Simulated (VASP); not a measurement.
# Co (P6_3/mmc) in VASP: a series of runs

Runs on Co. Level: PBE. Tasks: single point, relaxation of cell and atoms.

Everything below comes from runs of VASP 6.6.1. Logs are shortened: lines on timing, memory, paths and dates and some standing lists are left out, and cuts for length are marked.

## Step 1: The cell of the first run

It takes space group P6_3/mmc (No. 194, hexagonal). The conventional cell has a = 2.460 Å, b = 2.460 Å, c = 3.962 Å, α = 90.00°, β = 90.00°, γ = 120.00°. Co (site symmetry -6m2) has 12 Co at 2.44 to 2.46 Å within 3.2 Å.

## Step 2: Single point, PBE

Input file INCAR:

```
ALGO = Normal
EDIFF = 1E-7
ENCUT = 520
GGA = PE
ISIF = 2
ISMEAR = -1
LASPH = True
LCHARG = True
LELF = True
LREAL = False
LVHAR = True
LWAVE = False
NBANDS = 16
NELM = 100
PREC = Accurate
SIGMA = 0.1
```

Input file KPOINTS:

```
k-points
0
Gamma
  8 8 5
```

Input file POSCAR:

```
Co
1.0
    2.4599368504     -0.0000028326      0.0000000000
   -1.2299659721      2.1303692204      0.0000000000
    0.0000000000      0.0000000000      3.9616951639
Co
2
Direct
    0.3333333333      0.6666666667      0.2500000000
    0.6666666667      0.3333333333      0.7500000000
```

Potentials or basis: VASP PAW PBE potentials, release 64 (Co).

Command:

```console
> cat potpaw_PBE.64/Co/POTCAR > POTCAR
> mpirun -np 1 vasp_std > vasp.out
```

OUTCAR:

```text
EDIFF = 1E-7
   ENCUT = 520
   GGA = PE
   ISIF = 2
   ISMEAR = -1
   LASPH = True
   LREAL = False
   NELM = 100
   PREC = Accurate

 ion  position               nearest neighbor table
   1  0.333  0.667  0.250-   2 2.44   2 2.44   2 2.44   2 2.44   2 2.44   2 2.44
   2  0.667  0.333  0.750-   1 2.44   1 2.44   1 2.44   1 2.44   1 2.44   1 2.44

  LATTYP: Found a hexagonal cell.
 ALAT       =     2.4599368504
 C/A-ratio  =     1.6104865307

  Lattice vectors:

 A1 = (   2.4599368504,  -0.0000028326,   0.0000000000)
 A2 = (  -1.2299659721,   2.1303692204,   0.0000000000)
 A3 = (   0.0000000000,   0.0000000000,   3.9616951639)

Analysis of symmetry for initial positions (statically):
=====================================================================
 Subroutine PRICEL returns:
 Original cell was already a primitive cell.

 Routine SETGRP: Setting up the symmetry group for a
 hexagonal supercell.

 Subroutine GETGRP returns: Found 24 space group operations
 (whereof 12 operations were pure point group operations)
 out of a pool of 24 trial point group operations.

The static configuration has the point symmetry D_3d.
 The point group associated with its full space group is D_6h.

Analysis of symmetry for dynamics (positions and initial velocities):
=====================================================================
 Subroutine PRICEL returns:
 Original cell was already a primitive cell.

 Routine SETGRP: Setting up the symmetry group for a
 hexagonal supercell.

 Subroutine GETGRP returns: Found 24 space group operations
 (whereof 12 operations were pure point group operations)
 out of a pool of 24 trial point group operations.

The dynamic configuration has the point symmetry D_3d.
 The point group associated with its full space group is D_6h.

 Subroutine INISYM returns: Found 24 space group operations
 (whereof 12 operations are pure point group operations),
 and found     1 'primitive' translations

----------------------------------------------------------------------------------------

                                     Primitive cell

  volume of cell :      20.7615

  direct lattice vectors                    reciprocal lattice vectors
     2.459936850 -0.000002833  0.000000000     0.406514771  0.234700788  0.000000000
    -1.229965972  2.130369220  0.000000000     0.000000541  0.469402513  0.000000000
     0.000000000  0.000000000  3.961695164     0.000000000  0.000000000  0.252417200

  length of vectors
     2.459936850  2.459936850  3.961695164     0.469402513  0.469402513  0.252417200

  position of ions in fractional coordinates (direct lattice)
     0.333333333  0.666666667  0.250000000
     0.666666667  0.333333333  0.750000000

  ion indices of the primitive-cell ions
   primitive index   ion index
                 1           1
                 2           2

----------------------------------------------------------------------------------------

 KPOINTS: k-points

Automatic generation of k-mesh.
 Grid dimensions read from file:
 generate k-points for:    8    8    5

 Generating k-lattice:

  Cartesian coordinates                     Fractional coordinates (reciprocal lattice)
     0.050814346  0.029337599  0.000000000     0.125000000  0.000000000  0.000000000
     0.000000068  0.058675314  0.000000000    -0.000000000  0.125000000  0.000000000
     0.000000000  0.000000000  0.050483440     0.000000000  0.000000000  0.200000000

  Length of vectors
     0.058675314  0.058675314  0.050483440

  Shift w.r.t. Gamma in fractional coordinates (k-lattice)
     0.000000000  0.000000000  0.000000000

 Subroutine IBZKPT returns following result:
 ===========================================

 Found     30 irreducible k-points:

 Following reciprocal coordinates:
            Coordinates               Weight
  0.000000  0.000000  0.000000      1.000000
  0.125000  0.000000  0.000000      6.000000
  0.250000  0.000000  0.000000      6.000000
  0.375000  0.000000  0.000000      6.000000
  0.500000  0.000000  0.000000      3.000000
  0.125000  0.125000  0.000000      6.000000
[... 16 lines left out ...]
  0.250000  0.000000  0.400000     12.000000
  0.375000  0.000000  0.400000     12.000000
 [... further k-points ...]
   k-points           NKPTS =     30   k-points in BZ     NKDIM =     30   number of bands    NBANDS=     16
   number of dos      NEDOS =    301   number of ions     NIONS =      2
   total plane-waves  NPLWV =   9720
   dimension x,y,z NGX =    18 NGY =   18 NGZ =   30
   dimension x,y,z NGXF=    36 NGYF=   36 NGZF=   60
   ions per type =               2
   NGX,Y,Z   is equivalent  to a cutoff of  12.16, 12.16, 12.59 a.u.
   NGXF,Y,Z  is equivalent  to a cutoff of  24.33, 24.33, 25.18 a.u.
 SYSTEM =  unknown system
   PREC   = accura    normal or accurate (medium, high low for compatibility)
   ISTART =      0    job   : 0-new  1-cont  2-samecut
   ICHARG =      2    charge: 1-file 2-atom 10-const
   ISPIN  =      1    spin polarized calculation?
   LNONCOLLINEAR =      F non collinear calculations
   LSORBIT =      F    spin-orbit coupling
   LASPH  =      T    aspherical Exc in radial PAW
   ENCUT  =  520.0 eV  38.22 Ry    6.18 a.u.   4.57  4.57  7.37*2*pi/ulx,y,z
   NELM   =    100;   NELMIN=  2; NELMDL= -5     # of ELM steps
   EDIFF  = 0.1E-06   stopping-criterion for ELM
   LREAL  =      F    real-space projection
   EDIFFG = 0.1E-05   stopping-criterion for IOM
   NSW    =      0    number of steps for IOM
   IBRION =     -1    ionic relax: 0-MD 1-quasi-New 2-CG
   NFREE  =      0    steps in history (QN), initial steepest desc. (CG)
   ISIF   =      2    stress and relaxation
   ISYM   =      2    0-nonsym 1-usesym 2-fastsym
   POTIM  = 0.5000    time-step for ionic-motion
   TEBEG  =    0.0;   TEEND  =   0.0 temperature during run
   PSTRESS=    0.0 pullay stress
   NELECT =      18.0000    total number of electrons
   NUPDOWN=      -1.0000    fix difference up-down
   EMIN   =  10.00;   EMAX   =-10.00  energy-range for DOS
   EFERMI =   0.00;   METHOD = LEGACY
   ISMEAR =    -1;   SIGMA  =   0.10  broadening in eV -4-tet -1-fermi 0-gaus
   EFERMI_NEDOS =   21; number of points for ismear=-14 and -15
   IALGO  =     38    algorithm
   IMIX   =      4    mixing-type and parameters
     AMIX     =   0.40;   BMIX     =  1.00
     AMIX_MAG =   1.60;   BMIX_MAG =  1.00
  volume/ion in A,a.u.               =      10.38        70.05
  Fermi-wavevector in a.u.,A,eV,Ry     =   1.561034  2.949927 33.155062  2.436828
  Thomas-Fermi vector in A             =   2.664159
   LORBIT       =      0    0 simple, 1 ext, 2 COOP (PROOUT), +10 PAW based schemes
   GGA     = PE    functional components
   LHFCALC =     F    Hartree Fock is set to
   AEXX    =    0.0000 exact exchange contribution
   IVDW    =     0    specifies the selected vdW correction
   LEPSILON=     F    determine dielectric tensor
   LRPA    =     F    only Hartree local field effects (RPA)
 non-spin polarized calculation
  energy-cutoff  :      520.00
  volume of cell :       20.76
 maximum number of plane-waves:       573
   NGX =  9   NGY =  9   NGZ = 15

 number of electron      17.9999975 magnetization

 Free energy of the ion-electron system (eV)
  ---------------------------------------------------
  ext. energy  EPLUGINS =         0.00000000
  ---------------------------------------------------
  free energy    TOTEN  =       -13.71519652 eV

  energy without entropy =      -13.51836385  energy(sigma->0) =      -13.61678018

 E-fermi :  10.8392     XC(G=0): -13.6830

 val. band max:       10.8363664656   @ k =   0.3750   0.1250   0.0000
 cond. band min:      10.8820192304   @ k =   0.5000   0.0000   0.2000
 fundamental gap:      0.0456527648
 Fermi energy:        10.8392040608

 k-point     1 :       0.0000    0.0000    0.0000
  band No.  band energies     occupation
      1       1.7169      2.00000
      2       5.9778      2.00000
      3       8.9462      2.00000
      4       8.9650      2.00000
      5       8.9650      2.00000
      6       9.3295      2.00000
[... 8 lines left out ...]
     15      36.3184      0.00000
     16      36.3795      0.00000

 k-point     2 :       0.1250    0.0000    0.0000
  band No.  band energies     occupation
      1       2.2764      2.00000
      2       6.3189      2.00000
      3       8.5307      2.00000
      4       9.0116      2.00000
      5       9.1570      2.00000
      6       9.2422      2.00000
[... 8 lines left out ...]
     15      32.8345      0.00000
     16      33.3486      0.00000

 k-point     3 :       0.2500    0.0000    0.0000
  band No.  band energies     occupation
      1       3.8062      2.00000
      2       6.8855      2.00000
      3       7.7745      2.00000
      4       8.1218      2.00000
      5       8.9480      2.00000
      6       9.1814      2.00000
[... 8 lines left out ...]
     15      29.4682      0.00000
     16      31.4968      0.00000

 k-point     4 :       0.3750    0.0000    0.0000
  band No.  band energies     occupation
      1       5.6125      2.00000
      2       6.7438      2.00000
      3       7.0270      2.00000
      4       8.2412      2.00000
      5       8.8833      2.00000
      6       9.1002      2.00000
[... 8 lines left out ...]
     15      27.0602      0.00000
     16      27.0819      0.00000
[... 324 lines left out ...]
 k-point    22 :       0.1250    0.0000    0.4000
  band No.  band energies     occupation
      1       3.8035      2.00000
      2       5.2924      2.00000
      3       8.1373      2.00000
      4       8.4325      2.00000
      5       8.7189      2.00000
      6       9.0356      2.00000
[... 8 lines left out ...]
     15      30.8365      0.00000
     16      32.1394      0.00000

 k-point    23 :       0.2500    0.0000    0.4000
  band No.  band energies     occupation
      1       5.0309      2.00000
      2       6.1780      2.00000
      3       7.7041      2.00000
      4       8.1567      2.00000
      5       8.6448      2.00000
      6       9.0351      2.00000
[... 8 lines left out ...]
     15      27.3573      0.00000
     16      30.7087      0.00000

 k-point    24 :       0.3750    0.0000    0.4000
  band No.  band energies     occupation
      1       5.9236      2.00000
      2       6.3781      2.00000
      3       7.5353      2.00000
      4       7.8773      2.00000
      5       9.4154      2.00000
      6       9.5128      2.00000
[... 8 lines left out ...]
     15      27.9903      0.00000
     16      29.4630      0.00000

 [... further k-points ...]
[... 5 lines left out ...]
  --------------------------------------------------------------------------------------
  -------------------------------------------------------------------------------------
  Total       -0.0930440     -0.0930440     -0.1243275      0.0000000      0.0000000      0.0000000
  in kB       -7.1802472     -7.1802472     -9.5944110      0.0000000      0.0000000      0.0000000
  external PRESSURE =      -7.9849684 kB  Pullay stress =       0.0000000 kB

 VOLUME and BASIS-vectors are now :
 -----------------------------------------------------------------------------
  energy-cutoff  :      520.00
  volume of cell :       20.76
      direct lattice vectors                 reciprocal lattice vectors
     2.459936850 -0.000002833  0.000000000     0.406514771  0.234700788  0.000000000
    -1.229965972  2.130369220  0.000000000     0.000000541  0.469402513  0.000000000
     0.000000000  0.000000000  3.961695164     0.000000000  0.000000000  0.252417200

 POSITION                                       TOTAL-FORCE (eV/Angst)
 -----------------------------------------------------------------------------------
      0.00000      1.42025      0.99042         0.000000     -0.000000      0.000000
      1.22997      0.71012      2.97127        -0.000000      0.000000      0.000000
 -----------------------------------------------------------------------------------
    total drift:                                0.000000      0.000000     -0.000000

  FREE ENERGIE OF THE ION-ELECTRON SYSTEM (eV)
  ---------------------------------------------------
  free  energy   TOTEN  =       -13.7151965186 eV

  energy  without entropy=      -13.5183638457  energy(sigma->0) =      -13.61678018
```

Wall time 8.4 s (1 thread of Intel Xeon 6975P-C (Granite Rapids), shared host); peak memory 0.13 GiB.

Results:

```
Free energy            : -13.7152 eV
Pressure               : -0.8 GPa
Band gap on the k mesh : zero (band 9 reaches 11.21 eV, above the bottom of band 10 at 9.68 eV)
```

Caveat: the k points lie up to 0.37 Å⁻¹ apart; the run has no spin polarisation.

## Step 3: Relaxation of cell and atoms, PBE

This run uses another cell than the first one, of 10.80 Å³/atom, 1.041 times its volume.

Input file INCAR:

```
ALGO = Normal ; EDIFF = 1E-6
EDIFFG = -0.01 ; ENCUT = 600
GGA = PE ; IBRION = 2
ISIF = 3 ; ISMEAR = -1
LASPH = True ; LCHARG = False
LREAL = False ; LWAVE = False
NELM = 100 ; NSW = 60
PREC = Accurate ; SIGMA = 0.1
```

KPOINTS is that of step 2.

Input file POSCAR:

```
Co
1.0
    2.5070040000      0.0000000000      0.0000000000
   -1.2534970000      2.1711310000      0.0000000000
    0.0000000000      0.0000000000      3.9699060000
Co
2
Direct
    0.3333300000      0.6666700000      0.2500000000
    0.6666600000      0.3333300000      0.7500000000
```

Potentials or basis: VASP PAW PBE potentials, release 64 (Co).

Command:

```console
> cat potpaw_PBE.64/Co/POTCAR > POTCAR
> mpirun -np 1 vasp_std > vasp.out
```

Wall time 55 s (1 thread of Intel Xeon 6975P-C (Granite Rapids), shared host); peak memory 0.15 GiB.

Results (log left out):

```yaml
Free_energy: -13.7154 eV
Relaxed_volume: 10.34 Å³/atom
Relaxed_cell: a = 2.457 Å, b = 2.457 Å, c = 3.956 Å, α = 90.00°, β = 90.00°, γ = 120.00°
Space_group_after_relaxing_to_0.05_Å: P6_3/mmc (No. 194)
Energy_gained_by_relaxing: 15.7 meV/atom
Ionic_steps: 10
Pressure_after_relaxing: 0.0 GPa
Band_gap_on_the_k_mesh: zero (band 9 reaches 11.27 eV, above the bottom of band 10 at 9.73 eV)
```

Stress tensor (GPa, compression positive):
```
 0.03  0.00  0.00
 0.00  0.03  0.00
 0.00  0.00 -0.07
```

The path:
| step | energy change (eV) | largest force (eV/Å) | pressure (GPa) | volume (Å³) |
| --- | --- | --- | --- | --- |
| 1 | 0.0000 | 0.0000 | -9.51 | 21.61 |
| 2 | 0.0121 | 0.0000 | 14.22 | 19.66 |
| 3 | -0.0300 | 0.0000 | 0.15 | 20.68 |
| 4 | -0.0300 | 0.0000 | 0.36 | 20.66 |
| 5 | -0.0313 | 0.0000 | 0.17 | 20.67 |
| 6 | -0.0313 | 0.0000 | 0.21 | 20.67 |
| 7 | -0.0313 | 0.0000 | 0.19 | 20.67 |
| 8 | -0.0313 | 0.0000 | 0.20 | 20.67 |
| 9 | -0.0313 | 0.0000 | -0.27 | 20.71 |
| 10 | -0.0314 | 0.0000 | -0.01 | 20.69 |

Final structure:
```
CELL_PARAMETERS angstrom
2.45735 0.00000 0.00000
-1.22867 2.12813 0.00000
0.00000 0.00000 3.95576
ATOMIC_POSITIONS crystal
Co 0.33333 0.66667 0.25000
Co 0.66666 0.33333 0.75000
```

Levels at points of the mesh, in eV from the Fermi level:
```csv
k point,band 7,band 8,band 9,band 10,band 11,band 12
"(0.00, 0.00, 0.00)",-1.52,-1.15,-1.15,-0.03,0.11,0.11
"(0.50, 0.00, 0.00)",-1.47,0.25,0.37,0.42,1.98,4.00
"(0.00, 0.50, 0.00)",-1.47,0.25,0.37,0.42,1.98,4.00
```

Caveat: the k points lie up to 0.37 Å⁻¹ apart in the final cell; the run has no spin polarisation.

## Step 4: Single point, PBE

Input file INCAR:

```
ALGO = Normal
EDIFF = 1E-6
ENCUT = 600
GGA = PE
GGA_COMPAT = False
ISIF = 2
ISMEAR = -1
LASPH = True
LCHARG = True
LELF = True
LREAL = False
LVHAR = True
LWAVE = False
NBANDS = 24
NELM = 120
PREC = Accurate
SIGMA = 0.1
```

KPOINTS is that of step 3.

Input file POSCAR:

```
Co
1.0
    2.4599368504     -0.0000028326      0.0000000000
   -1.2299659721      2.1303692204      0.0000000000
    0.0000000000      0.0000000000      3.9616951639
Co
2
Direct
    0.3333333333      0.6666666667      0.2500000000
    0.6666666667      0.3333333333      0.7500000000
```

Potentials or basis: VASP PAW PBE potentials, release 64 (Co_sv).

Command:

```console
> cat potpaw_PBE.64/Co_sv/POTCAR > POTCAR
> mpirun -np 1 vasp_std > vasp.out
```

It took 17 s on 1 thread of Intel Xeon Platinum 8488C (Sapphire Rapids), shared host; peak memory 0.14 GiB.

It converged, with:

| Quantity | Value |
| --- | --- |
| Free energy | -13.8742 eV |
| Pressure | -3.8 GPa |
| Band gap on the k mesh | zero (band 17 reaches 13.07 eV, above the bottom of band 18 at 11.52 eV) |

Levels at points of the mesh, in eV from the Fermi level:
```tsv
k point	band 14	band 15	band 16	band 17	band 18	band 19	band 20	band 21
(0.00, 0.00, 0.00)	-1.52	-1.52	-1.15	-1.15	-0.14	0.11	0.11	7.25
(0.50, 0.00, 0.00)	-1.88	-1.48	0.25	0.38	0.42	1.94	3.95	10.22
```

Caveat: the k points lie up to 0.37 Å⁻¹ apart; the run has no spin polarisation.

## Step 5: Summary

| task | potentials or basis | cell | cutoff (eV) | second run | gap on the mesh (eV) | pressure (GPa) |
| --- | --- | --- | --- | --- | --- | --- |
| single point | VASP PAW PBE potentials, release 64 (Co) | a = 2.460, b = 2.460, c = 3.962 Å, angles 90.0, 90.0, 120.0°, 2 atoms | 520 | - | none | -0.8 |
| relaxation of cell and atoms | VASP PAW PBE potentials, release 64 (Co) | relaxed from a = 2.507, b = 2.507, c = 3.970 Å, angles 90.0, 90.0, 120.0°, 2 atoms | 600 | - | none | 0.0 |
| single point | VASP PAW PBE potentials, release 64 (Co_sv) | a = 2.460, b = 2.460, c = 3.962 Å, angles 90.0, 90.0, 120.0°, 2 atoms | 600 | valence_matched | none | -3.8 |

Alike in all rows: level PBE; no spin polarisation; k mesh 8 × 8 × 5; smearing fermi-dirac 0.1 eV.

Caveats: all runs use coarse meshes; the run has no spin polarisation.

Total energies depend on the potentials used, so only differences within one code and one set of settings carry meaning.
